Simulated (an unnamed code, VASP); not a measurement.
# Two plane-wave programs on LiH2

The input INCAR:

```
SYSTEM = LiH2
PREC = Accurate
ENCUT = 600
EDIFF = 1E-7
ISMEAR = 0
SIGMA = 0.1
LREAL = .FALSE.
LASPH = .TRUE.
NELM = 100
ALGO = Normal
ISIF = 3
LWAVE = .FALSE.
LCHARG = .FALSE.
GGA = PE
IBRION = 2
NSW = 90
EDIFFG = -0.04
```

Contents of KPOINTS:

```
regular mesh
0
G
  6 6 6
  0 0 0
```

The input POSCAR:

```
LiH2
1.0
   -2.3299656028      2.3299656028      2.4555691045
    2.3299656028     -2.3299656028      2.4555691045
    2.3299656028      2.3299656028     -2.4555691045
Li H
2 4
Direct
    0.0000000000      0.5000000000      0.5000000000
    0.5000000000      0.0000000000      0.5000000000
    0.2500000000      0.3750000000      0.6250000000
    0.3750000000      0.7500000000      0.1250000000
    0.6250000000      0.2500000000      0.8750000000
    0.7500000000      0.6250000000      0.3750000000
```

Input for the unnamed code:

```yaml
crystal:
  lattice:
    - [-2.3299656028, 2.3299656028, 2.4555691045]
    - [2.3299656028, -2.3299656028, 2.4555691045]
    - [2.3299656028, 2.3299656028, -2.4555691045]
  atoms:
    - { symbol: Li, position: [0.0, 0.5, 0.5] }
    - { symbol: Li, position: [0.5, 0.0, 0.5] }
    - { symbol: H, position: [0.25, 0.375, 0.625] }
    - { symbol: H, position: [0.375, 0.75, 0.125] }
    - { symbol: H, position: [0.625, 0.25, 0.875] }
    - { symbol: H, position: [0.75, 0.625, 0.375] }
basis:
  ecutwfc: 420
kpoints:
  mp_grid: { grid: [6, 6, 6] }
hamiltonian:
  xc: pbe
scf:
  occupations: { method: gaussian, width: 0.1 }
  lower_state_search: "off"
output:
  forces: true
  stress: true
  eigenvalues: true
relax:
  adjacent_minimum: "off"
  f_tol: 0.04
  max_steps: 70
  cell: { stress_tol: 0.4 }
```

Alike in both runs: task relaxation of cell and atoms; functional PBE; k mesh 6 × 6 × 6; occupations gaussian, width 0.1 eV; no spin polarisation.

|  | VASP | unnamed code |
| --- | --- | --- |
| version | VASP 6.6.1 | unnamed code |
| potentials or method | VASP PAW PBE potentials, release 64 (Li_sv, H), cutoff 600 eV | scalar-relativistic, plane waves, PAW |
| valence electrons in the cell | 10 | 10 |

The unnamed code gave:

| Quantity | Value |
| --- | --- |
| gap on the k mesh at the Fermi level, each at its own relaxed structure (eV) | 1.61 |
| relaxed volume (Å³/atom) | 12.60 |
| relaxed cell length with the largest relative difference (Å) | 4.714 |

Q: Which values does VASP return?

A: gap on the k mesh at the Fermi level, each at its own relaxed structure (eV): 1.30; relaxed volume (Å³/atom): 11.33; relaxed cell length with the largest relative difference (Å): 4.489.

One of these differences is far larger than is usual between the two programs; its cause wasn't traced.

Noted on VASP's run: the cutoff is short for stress, so the pressure is rough; the volume moved by over 15 %.

Run times:

|  | unnamed code | VASP |
| --- | --- | --- |
| wall time | 18 s | not given |
| run on | 1 thread | 1 core |
| processor | Intel Xeon Platinum 8375C (Ice Lake) | AMD EPYC 9R45 (Zen 5) |
| launch command | `dft run input.yaml --threads 1 --pin off --max-ram 2560MiB --backend cpu --events-out ev --progress --plain --runs-dir out` | `mpirun -np 1 vasp_std > vasp.out` |

Each run was timed once on a shared host, so it is rough. The unnamed code's time covers its whole relaxation, of 12 steps. The unnamed code was a development build. These times show the scale of the cost.
